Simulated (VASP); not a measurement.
# Te (P6_3/mmc) in VASP: notebook

The runs below take Te through single point, relaxation of shape and atoms at fixed volume, with PBE.

Everything below comes from runs of VASP 6.6.1. Logs are shortened: lines on timing, memory, paths and dates and some standing lists are left out, and cuts for length are marked.

## Step 1: The cell of the first run

The structure is hexagonal, space group P6_3/mmc (No. 194). Conventional cell: a = 3.284 Å, b = 3.284 Å, c = 4.717 Å, α = 90.00°, β = 90.00°, γ = 120.00°. Te (site symmetry -6m2) has 12 Te at 3.03 to 3.28 Å within 4.0 Å.

This isn't the form of Te at room conditions, which is trigonal, of chains.

## Step 2: Single point, PBE (22.03 Å³/atom)

Contents of INCAR:

```
SYSTEM = Te
PREC = Accurate
ENCUT = 520
EDIFF = 1E-7
ISMEAR = -1
SIGMA = 0.1
LREAL = .FALSE.
LASPH = .TRUE.
NELM = 80
ALGO = Normal
ISIF = 2
LWAVE = .FALSE.
LCHARG = .FALSE.
GGA = PE
NBANDS = 13
```

Contents of KPOINTS:

```
Automatic mesh
0
G
  14 14 8
  0 0 0
```

Contents of POSCAR:

```
Te
1.0
    3.2844683842      0.0000000000      0.0000000000
   -1.6422341921      2.8444330586      0.0000000000
    0.0000000000      0.0000000000      4.7166479409
Te
2
Direct
    0.3333333333      0.6666666667      0.2500000000
    0.6666666667      0.3333333333      0.7500000000
```

Potentials or basis: VASP PAW PBE potentials, release 64 (Te).

Command:

```
cat potpaw_PBE.64/Te/POTCAR > POTCAR
mpirun -np 1 vasp_std > vasp.out
```

OUTCAR:

```text
SYSTEM = Te
   PREC = Accurate
   ENCUT = 520
   EDIFF = 1E-7
   ISMEAR = -1
   LREAL = .FALSE.
   LASPH = .TRUE.
   NELM = 80
   ISIF = 2
   GGA = PE

 ion  position               nearest neighbor table
   1  0.333  0.667  0.250-   2 3.03   2 3.03   2 3.03   2 3.03   2 3.03   2 3.03
   2  0.667  0.333  0.750-   1 3.03   1 3.03   1 3.03   1 3.03   1 3.03   1 3.03

  LATTYP: Found a hexagonal cell.
 ALAT       =     3.2844683842
 C/A-ratio  =     1.4360460778

  Lattice vectors:

 A1 = (   3.2844683842,   0.0000000000,   0.0000000000)
 A2 = (  -1.6422341921,   2.8444330586,   0.0000000000)
 A3 = (   0.0000000000,   0.0000000000,   4.7166479409)

Analysis of symmetry for initial positions (statically):
=====================================================================
 Subroutine PRICEL returns:
 Original cell was already a primitive cell.

 Routine SETGRP: Setting up the symmetry group for a
 hexagonal supercell.

 Subroutine GETGRP returns: Found 24 space group operations
 (whereof 12 operations were pure point group operations)
 out of a pool of 24 trial point group operations.

The static configuration has the point symmetry D_3d.
 The point group associated with its full space group is D_6h.

Analysis of symmetry for dynamics (positions and initial velocities):
=====================================================================
 Subroutine PRICEL returns:
 Original cell was already a primitive cell.

 Routine SETGRP: Setting up the symmetry group for a
 hexagonal supercell.

 Subroutine GETGRP returns: Found 24 space group operations
 (whereof 12 operations were pure point group operations)
 out of a pool of 24 trial point group operations.

The dynamic configuration has the point symmetry D_3d.
 The point group associated with its full space group is D_6h.

 Subroutine INISYM returns: Found 24 space group operations
 (whereof 12 operations are pure point group operations),
 and found     1 'primitive' translations

----------------------------------------------------------------------------------------

                                     Primitive cell

  volume of cell :      44.0650

  direct lattice vectors                    reciprocal lattice vectors
     3.284468384  0.000000000  0.000000000     0.304463275  0.175781954  0.000000000
    -1.642234192  2.844433059  0.000000000     0.000000000  0.351563907  0.000000000
     0.000000000  0.000000000  4.716647941     0.000000000  0.000000000  0.212014976

  length of vectors
     3.284468384  3.284468384  4.716647941     0.351563907  0.351563907  0.212014976

  position of ions in fractional coordinates (direct lattice)
     0.333333333  0.666666667  0.250000000
     0.666666667  0.333333333  0.750000000

  ion indices of the primitive-cell ions
   primitive index   ion index
                 1           1
                 2           2

----------------------------------------------------------------------------------------

 KPOINTS: Automatic mesh

Automatic generation of k-mesh.
 Grid dimensions read from file:
 generate k-points for:   14   14    8

 Generating k-lattice:

  Cartesian coordinates                     Fractional coordinates (reciprocal lattice)
     0.021747377  0.012555854  0.000000000     0.071428571  0.000000000  0.000000000
     0.000000000  0.025111708  0.000000000     0.000000000  0.071428571  0.000000000
     0.000000000  0.000000000  0.026501872     0.000000000  0.000000000  0.125000000

  Length of vectors
     0.025111708  0.025111708  0.026501872

  Shift w.r.t. Gamma in fractional coordinates (k-lattice)
     0.000000000  0.000000000  0.000000000

 Subroutine IBZKPT returns following result:
 ===========================================

 Found    120 irreducible k-points:

 Following reciprocal coordinates:
            Coordinates               Weight
  0.000000  0.000000  0.000000      1.000000
  0.071429  0.000000  0.000000      6.000000
  0.142857  0.000000  0.000000      6.000000
  0.214286  0.000000  0.000000      6.000000
  0.285714  0.000000  0.000000      6.000000
  0.357143  0.000000  0.000000      6.000000
[... 16 lines left out ...]
  0.285714  0.285714  0.000000      6.000000
  0.357143  0.285714  0.000000      6.000000
 [... further k-points ...]
   k-points           NKPTS =    120   k-points in BZ     NKDIM =    120   number of bands    NBANDS=     13
   number of dos      NEDOS =    301   number of ions     NIONS =      2
   total plane-waves  NPLWV =  20736
   dimension x,y,z NGX =    24 NGY =   24 NGZ =   36
   dimension x,y,z NGXF=    48 NGYF=   48 NGZF=   72
   ions per type =               2
   NGX,Y,Z   is equivalent  to a cutoff of  12.15, 12.15, 12.69 a.u.
   NGXF,Y,Z  is equivalent  to a cutoff of  24.30, 24.30, 25.38 a.u.
 SYSTEM =  Te
   PREC   = accura    normal or accurate (medium, high low for compatibility)
   ISTART =      0    job   : 0-new  1-cont  2-samecut
   ICHARG =      2    charge: 1-file 2-atom 10-const
   ISPIN  =      1    spin polarized calculation?
   LNONCOLLINEAR =      F non collinear calculations
   LSORBIT =      F    spin-orbit coupling
   LASPH  =      T    aspherical Exc in radial PAW
   ENCUT  =  520.0 eV  38.22 Ry    6.18 a.u.   6.11  6.11  8.77*2*pi/ulx,y,z
   NELM   =     80;   NELMIN=  2; NELMDL= -5     # of ELM steps
   EDIFF  = 0.1E-06   stopping-criterion for ELM
   LREAL  =      F    real-space projection
   EDIFFG = 0.1E-05   stopping-criterion for IOM
   NSW    =      0    number of steps for IOM
   IBRION =     -1    ionic relax: 0-MD 1-quasi-New 2-CG
   NFREE  =      0    steps in history (QN), initial steepest desc. (CG)
   ISIF   =      2    stress and relaxation
   ISYM   =      2    0-nonsym 1-usesym 2-fastsym
   POTIM  = 0.5000    time-step for ionic-motion
   TEBEG  =    0.0;   TEEND  =   0.0 temperature during run
   PSTRESS=    0.0 pullay stress
   NELECT =      12.0000    total number of electrons
   NUPDOWN=      -1.0000    fix difference up-down
   EMIN   =  10.00;   EMAX   =-10.00  energy-range for DOS
   EFERMI =   0.00;   METHOD = LEGACY
   ISMEAR =    -1;   SIGMA  =   0.10  broadening in eV -4-tet -1-fermi 0-gaus
   EFERMI_NEDOS =   21; number of points for ismear=-14 and -15
   IALGO  =     38    algorithm
   IMIX   =      4    mixing-type and parameters
     AMIX     =   0.40;   BMIX     =  1.00
     AMIX_MAG =   1.60;   BMIX_MAG =  1.00
  volume/ion in A,a.u.               =      22.03       148.68
  Fermi-wavevector in a.u.,A,eV,Ry     =   1.061135  2.005254 15.320252  1.126007
  Thomas-Fermi vector in A             =   2.196540
   LORBIT       =      0    0 simple, 1 ext, 2 COOP (PROOUT), +10 PAW based schemes
   GGA     = PE    functional components
   LHFCALC =     F    Hartree Fock is set to
   AEXX    =    0.0000 exact exchange contribution
   IVDW    =     0    specifies the selected vdW correction
   LEPSILON=     F    determine dielectric tensor
   LRPA    =     F    only Hartree local field effects (RPA)
 non-spin polarized calculation
  energy-cutoff  :      520.00
  volume of cell :       44.07
 maximum number of plane-waves:      1202
   NGX = 13   NGY = 13   NGZ = 17

 number of electron      11.9999998 magnetization

 Free energy of the ion-electron system (eV)
  ---------------------------------------------------
  ext. energy  EPLUGINS =         0.00000000
  ---------------------------------------------------
  free energy    TOTEN  =        -4.81558399 eV

  energy without entropy =       -4.78044083  energy(sigma->0) =       -4.79801241

 E-fermi :  11.8727     XC(G=0): -11.2482

 val. band max:       11.8538403033   @ k =   0.2857   0.1429   0.0000
 cond. band min:      11.9064332948   @ k =   0.0714   0.0000   0.1250
 fundamental gap:      0.0525929915
 Fermi energy:        11.8726563324

 k-point     1 :       0.0000    0.0000    0.0000
  band No.  band energies     occupation
      1      -4.4868      2.00000
      2       1.3534      2.00000
      3       3.9521      2.00000
      4      12.6872      0.00058
      5      12.6872      0.00058
      6      15.1696      0.00000
      7      15.1696      0.00000
      8      17.3996      0.00000
      9      17.8652      0.00000
     10      19.7327      0.00000
     11      21.1109      0.00000
     12      21.1109      0.00000
     13      22.9231      0.00000

 k-point     2 :       0.0714    0.0000    0.0000
  band No.  band energies     occupation
      1      -4.3943      2.00000
      2       1.4199      2.00000
      3       4.0492      2.00000
      4      11.8069      1.31759
      5      12.3600      0.01518
      6      14.7799      0.00000
      7      15.3626      0.00000
      8      17.4393      0.00000
      9      18.0011      0.00000
     10      19.5017      0.00000
     11      21.0356      0.00000
     12      21.4693      0.00000
     13      22.4657      0.00000

 k-point     3 :       0.1429    0.0000    0.0000
  band No.  band energies     occupation
      1      -4.1175      2.00000
      2       1.6084      2.00000
      3       4.3384      2.00000
      4      10.0991      2.00000
      5      11.6826      1.73998
      6      13.7783      0.00000
      7      15.5749      0.00000
      8      16.3556      0.00000
      9      17.8517      0.00000
     10      19.8721      0.00000
     11      21.2285      0.00000
     12      21.4757      0.00000
     13      21.7790      0.00000

 k-point     4 :       0.2143    0.0000    0.0000
  band No.  band energies     occupation
      1      -3.6606      2.00000
      2       1.8752      2.00000
      3       4.8133      2.00000
      4       8.3352      2.00000
      5      10.9754      1.99975
      6      12.5085      0.00346
      7      14.9434      0.00000
      8      15.4904      0.00000
      9      16.6779      0.00000
     10      20.5209      0.00000
     11      21.1375      0.00000
     12      21.1750      0.00000
     13      22.0284      0.00000

 k-point     5 :       0.2857    0.0000    0.0000
  band No.  band energies     occupation
      1      -3.0329      2.00000
      2       2.0942      2.00000
      3       5.4595      2.00000
      4       6.8481      2.00000
      5      10.3653      2.00000
      6      11.1278      1.99884
      7      13.4349      0.00000
      8      15.2045      0.00000
      9      15.7183      0.00000
     10      19.7634      0.00000
     11      20.6978      0.00000
     12      21.1565      0.00000
     13      23.3368      0.00000
[... 257 lines left out ...]
 k-point    22 :       0.3571    0.2143    0.0000
  band No.  band energies     occupation
      1      -0.4931      2.00000
      2       1.0913      2.00000
      3       5.5926      2.00000
      4       7.8177      2.00000
      5       8.0397      2.00000
      6       8.9240      2.00000
      7      10.1084      2.00000
      8      11.5896      1.88859
      9      15.4635      0.00000
     10      18.8612      0.00000
     11      23.2974      0.00000
     12      24.8760      0.00000
     13      24.9720      0.00000

 k-point    23 :       0.2857    0.2857    0.0000
  band No.  band energies     occupation
      1      -0.4700      2.00000
      2       1.2225      2.00000
      3       5.3652      2.00000
      4       7.6371      2.00000
      5       8.1007      2.00000
      6       9.5069      2.00000
      7      10.1676      2.00000
      8      10.7998      1.99996
      9      15.0957      0.00000
     10      20.8873      0.00000
     11      21.3133      0.00000
     12      25.4948      0.00000
     13      26.3888      0.00000

 k-point    24 :       0.3571    0.2857    0.0000
  band No.  band energies     occupation
      1       0.1127      2.00000
      2       0.7502      2.00000
      3       5.0852      2.00000
      4       8.3350      2.00000
      5       8.7180      2.00000
      6       8.7922      2.00000
      7       9.5449      2.00000
      8      10.4713      2.00000
      9      14.8512      0.00000
     10      21.0116      0.00000
     11      23.2830      0.00000
     12      23.3402      0.00000
     13      26.7487      0.00000

 [... further k-points ...]

------------------------ aborting loop because EDIFF is reached ----------------------------------------

  FORCE on cell =-STRESS in cart. coord.  units (eV):
  Direction    XX          YY          ZZ          XY          YZ          ZX
  --------------------------------------------------------------------------------------
  -------------------------------------------------------------------------------------
  Total        7.1955649      7.1955649      7.2234852     -0.0000000      0.0000000      0.0000000
  in kB      261.6261871    261.6261871    262.6413521     -0.0000000      0.0000000      0.0000000
  external PRESSURE =     261.9645754 kB  Pullay stress =       0.0000000 kB

 VOLUME and BASIS-vectors are now :
 -----------------------------------------------------------------------------
  energy-cutoff  :      520.00
  volume of cell :       44.07
      direct lattice vectors                 reciprocal lattice vectors
     3.284468384  0.000000000  0.000000000     0.304463275  0.175781954  0.000000000
    -1.642234192  2.844433059  0.000000000     0.000000000  0.351563907  0.000000000
     0.000000000  0.000000000  4.716647941     0.000000000  0.000000000  0.212014976

 POSITION                                       TOTAL-FORCE (eV/Angst)
 -----------------------------------------------------------------------------------
     -0.00000      1.89629      1.17916         0.000000     -0.000000      0.000000
      1.64223      0.94814      3.53749        -0.000000      0.000000      0.000000
 -----------------------------------------------------------------------------------
    total drift:                               -0.000000      0.000000      0.000000

  FREE ENERGIE OF THE ION-ELECTRON SYSTEM (eV)
  ---------------------------------------------------
  free  energy   TOTEN  =        -4.8155839890 eV

  energy  without entropy=       -4.7804408342  energy(sigma->0) =       -4.79801241
```

Run time: 32 s. Hardware: 1 thread of Intel Xeon Platinum 8488C (Sapphire Rapids), shared host; peak memory 0.19 GiB.

What came out:

| Quantity | Value |
| --- | --- |
| Free energy | -4.8156 eV |
| Pressure | 26.2 GPa |
| Band gap on the k mesh | zero (bands 6 and 7 overlap by 5.62 eV) |

Levels at points of the mesh, in eV from the Fermi level:
| k point | band 2 | band 3 | band 4 | band 5 | band 6 | band 7 | band 8 | band 9 | band 10 | band 11 |
| --- | --- | --- | --- | --- | --- | --- | --- | --- | --- | --- |
| (0.00, 0.00, 0.00) | -10.52 | -7.92 | 0.81 | 0.81 | 3.30 | 3.30 | 5.53 | 5.99 | 7.86 | 9.24 |
| (0.50, 0.00, 0.00) | -11.01 | -5.67 | -4.35 | -3.86 | -2.35 | -1.73 | 2.70 | 2.73 | 6.92 | 8.21 |
| (0.00, 0.00, 0.50) | -14.63 | -0.72 | -0.72 | 2.06 | 2.06 | 2.06 | 2.06 | 7.02 | 7.02 | 8.28 |
| (0.50, 0.00, 0.50) | -11.49 | -7.68 | -7.68 | -0.55 | -0.55 | 1.15 | 1.15 | 5.27 | 5.27 | 7.59 |

Caveat: the cell stands under pressure; spin-orbit coupling is left out, which moves the levels of the heavy elements.

## Step 3: Single point, PBE (22.03 Å³/atom)

Contents of INCAR:

```
PREC = Accurate ; ENCUT = 520
EDIFF = 1E-6 ; ISMEAR = -1
SIGMA = 0.1 ; LREAL = False
LASPH = True ; NELM = 80
ALGO = Normal ; ISIF = 2
LWAVE = False ; LCHARG = True
GGA = PE ; LELF = True
LVHAR = True ; NBANDS = 13
```

Contents of KPOINTS:

```
regular mesh
0
Gamma
  14 14 8
```

POSCAR is that of step 2.

Potentials or basis: VASP PAW PBE potentials, release 64 (Te).

Command:

```
cat potpaw_PBE.64/Te/POTCAR > POTCAR
mpirun -np 1 vasp_std > vasp.out
```

OUTCAR:

```text
PREC = Accurate
   ENCUT = 520
   EDIFF = 1E-6
   ISMEAR = -1
   LREAL = False
   LASPH = True
   NELM = 80
   ISIF = 2
   GGA = PE

 ion  position               nearest neighbor table
   1  0.333  0.667  0.250-   2 3.03   2 3.03   2 3.03   2 3.03   2 3.03   2 3.03
   2  0.667  0.333  0.750-   1 3.03   1 3.03   1 3.03   1 3.03   1 3.03   1 3.03

  LATTYP: Found a hexagonal cell.
 ALAT       =     3.2844683842
 C/A-ratio  =     1.4360460778

  Lattice vectors:

 A1 = (   3.2844683842,   0.0000000000,   0.0000000000)
 A2 = (  -1.6422341921,   2.8444330586,   0.0000000000)
 A3 = (   0.0000000000,   0.0000000000,   4.7166479409)

Analysis of symmetry for initial positions (statically):
=====================================================================
 Subroutine PRICEL returns:
 Original cell was already a primitive cell.

 Routine SETGRP: Setting up the symmetry group for a
 hexagonal supercell.

 Subroutine GETGRP returns: Found 24 space group operations
 (whereof 12 operations were pure point group operations)
 out of a pool of 24 trial point group operations.

The static configuration has the point symmetry D_3d.
[... 175 lines left out ...]
      5      12.6872      0.00058
      6      15.1696      0.00000
      7      15.1696      0.00000
      8      17.3996      0.00000
      9      17.8652      0.00000
     10      19.7327      0.00000
     11      21.1109      0.00000
     12      21.1109      0.00000
     13      22.9231      0.00000
[... 354 lines left out ...]
  band No.  band energies     occupation
      1       0.1126      2.00000
      2       0.7502      2.00000
      3       5.0852      2.00000
      4       8.3350      2.00000
      5       8.7180      2.00000
      6       8.7922      2.00000
      7       9.5449      2.00000
      8      10.4713      2.00000
      9      14.8512      0.00000
     10      21.0116      0.00000
     11      23.2830      0.00000
     12      23.3402      0.00000
     13      26.7489      0.00000

 [... further k-points ...]

------------------------ aborting loop because EDIFF is reached ----------------------------------------

  FORCE on cell =-STRESS in cart. coord.  units (eV):
  Direction    XX          YY          ZZ          XY          YZ          ZX
  --------------------------------------------------------------------------------------
  -------------------------------------------------------------------------------------
  Total        7.1966621      7.1966621      7.2245643      0.0000000      0.0000000     -0.0000000
  in kB      261.6660803    261.6660803    262.6805873      0.0000000      0.0000000     -0.0000000
  external PRESSURE =     262.0042493 kB  Pullay stress =       0.0000000 kB

 VOLUME and BASIS-vectors are now :
 -----------------------------------------------------------------------------
  energy-cutoff  :      520.00
  volume of cell :       44.07
      direct lattice vectors                 reciprocal lattice vectors
     3.284468384  0.000000000  0.000000000     0.304463275  0.175781954  0.000000000
    -1.642234192  2.844433059  0.000000000     0.000000000  0.351563907  0.000000000
     0.000000000  0.000000000  4.716647941     0.000000000  0.000000000  0.212014976

 POSITION                                       TOTAL-FORCE (eV/Angst)
 -----------------------------------------------------------------------------------
     -0.00000      1.89629      1.17916        -0.000000     -0.000000      0.000000
      1.64223      0.94814      3.53749         0.000000      0.000000      0.000000
 -----------------------------------------------------------------------------------
    total drift:                               -0.000000      0.000000      0.000000

  FREE ENERGIE OF THE ION-ELECTRON SYSTEM (eV)
  ---------------------------------------------------
  free  energy   TOTEN  =        -4.8155843283 eV

  energy  without entropy=       -4.7804411415  energy(sigma->0) =       -4.79801273
```

It took 19 s on 1 thread of Intel Xeon 8481C, shared host; peak memory 0.19 GiB.

Results:

```
Free energy            : -4.8156 eV
Pressure               : 26.2 GPa
Band gap on the k mesh : zero (bands 6 and 7 overlap by 5.62 eV)
```

Stress tensor (GPa, compression positive):
```
26.17  0.00  0.00
 0.00 26.17  0.00
 0.00  0.00 26.27
```

Levels at points of the mesh, in eV from the Fermi level:
```tsv
k point	band 4	band 5	band 6	band 7	band 8	band 9
(0.00, 0.00, 0.00)	0.81	0.81	3.30	3.30	5.53	5.99
(0.50, 0.00, 0.00)	-4.35	-3.86	-2.35	-1.73	2.70	2.73
(0.00, 0.00, 0.50)	-0.72	2.06	2.06	2.06	2.06	7.02
(0.50, 0.00, 0.50)	-7.68	-0.55	-0.55	1.15	1.15	5.27
```

Caveat: the cell stands under pressure; spin-orbit coupling is left out, which moves the levels of the heavy elements.

(Continued in part 2 of 2.)

The gap in the log of VASP goes by the Fermi energy; the results here count the filled bands.